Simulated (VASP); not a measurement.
Set up this calculation in VASP 6.6.1, as the native input.

| Item | Value |
| --- | --- |
| Task | single point |
| Functional | PBEsol |
| Potentials or basis | VASP PAW PBE potentials, release 64 (Mg, S) |
| Cutoff | 600 eV |
| k mesh | 6 × 4 × 6 |
| Occupations | gaussian, width 0.02 eV |
| Spin | no spin polarisation |
| Dipole correction | no |
| Further INCAR settings | ALGO = Normal; EDIFF = 1e-06; NBANDS = 16 |

The structure of MgS lies in POSCAR:

```
MgS
1.0
    4.1979968418      0.0000000000      0.0000000000
    0.0000000000      5.9368641363      0.0000000000
    0.0000000000      0.0000000000      3.8418510637
Mg S
2 2
Direct
    0.0000000000      0.0000000000      0.0000000000
    0.5000000000      0.5000000000      0.4999970000
    0.5000000000      0.2500000000      0.0000000000
    0.0000000000      0.7500000000      0.4999970000
```

The input as run:

INCAR

```
PREC = Accurate
ENCUT = 600
EDIFF = 1E-6
ISMEAR = 0
SIGMA = 0.02
LREAL = F
LASPH = T
NELM = 120
ALGO = Normal
ISIF = 2
LWAVE = F
LCHARG = F
GGA = PS
NBANDS = 16
GGA_COMPAT = F
```

KPOINTS

```
regular mesh
0
Gamma
  6 4 6
```

Potentials or basis: VASP PAW PBE potentials, release 64 (Mg, S).

Command:

```bash
$ cat potpaw_PBE.64/Mg/POTCAR potpaw_PBE.64/S/POTCAR > POTCAR
$ mpirun -np 1 vasp_std > vasp.out
```

It gave:

```yaml
Pressure: -2.8 GPa
Largest_force: 0.392 eV/Å
Band_gap_on_the_k_mesh: 2.75 eV
```

Caveat: the stress differs along the axes, from -6 to 2 GPa; the PAW data sets were made with another functional, which shifts forces and pressure a little.

It took 77 s on 1 thread of Intel Xeon 8481C, on a shared host, peak memory 0.27 GiB.
